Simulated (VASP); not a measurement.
Input of a VASP 6.6.1 run:

INCAR

```
SYSTEM = Ti7N6
PREC = Accurate
ENCUT = 520
EDIFF = 1E-6
ISMEAR = 0
SIGMA = 0.1
LREAL = .FALSE.
LASPH = .TRUE.
NELM = 120
ALGO = Normal
ISIF = 2
LWAVE = .FALSE.
LCHARG = .FALSE.
GGA = PE
NBANDS = 69
GGA_COMPAT = .FALSE.
NELMDL = -8
```

KPOINTS

```
regular mesh
0
G
  18 18 1
  0 0 0
```

The input POSCAR:

```
Ti7N6
1.0
    2.9981327522      0.0000000000      0.0000000000
   -1.4990663761      2.5964591274      0.0000000000
    0.0000000000      0.0000000000     28.6877908482
Ti N
7 6
Direct
    0.0000000000      0.0000000000      0.2467776488
    0.3333333333      0.6666666667      0.3280945509
    0.6666666667      0.3333333333      0.4149710531
    0.0000000000      0.0000000000      0.5000000000
    0.3333333333      0.6666666667      0.5850289469
    0.6666666667      0.3333333333      0.6719054491
    0.0000000000      0.0000000000      0.7532223512
    0.6666666667      0.3333333333      0.2848613145
    0.0000000000      0.0000000000      0.3717883364
    0.3333333333      0.6666666667      0.4568326253
    0.6666666667      0.3333333333      0.5431673747
    0.0000000000      0.0000000000      0.6282116636
    0.3333333333      0.6666666667      0.7151386855
```

Potentials or basis: VASP PAW PBE potentials, release 64 (Ti_sv, N).

Run with:

```sh
$ cat potpaw_PBE.64/Ti_sv/POTCAR potpaw_PBE.64/N/POTCAR > POTCAR
$ mpirun -np 1 vasp_std > vasp.out
```

Estimate the largest force.

0.032 eV/Å.

What does it give for the band gap on the k mesh?

Zero (bands 57 and 58 overlap by 0.77 eV).

Forces on the atoms (eV/Å):
```
Ti   0.000  0.000 -0.032
Ti   0.000  0.000  0.013
Ti   0.000  0.000 -0.014
Ti   0.000  0.000  0.000
Ti   0.000  0.000  0.014
Ti   0.000  0.000 -0.013
Ti   0.000  0.000  0.032
N    0.000  0.000  0.004
N    0.000  0.000  0.002
N    0.000  0.000  0.000
N    0.000  0.000  0.000
N    0.000  0.000 -0.002
N    0.000  0.000 -0.004
```

The PBE single point behind this (13 atoms in its input) took 42 min on one MPI rank of Intel Xeon 8259CL. The host was shared, so the time is rough.
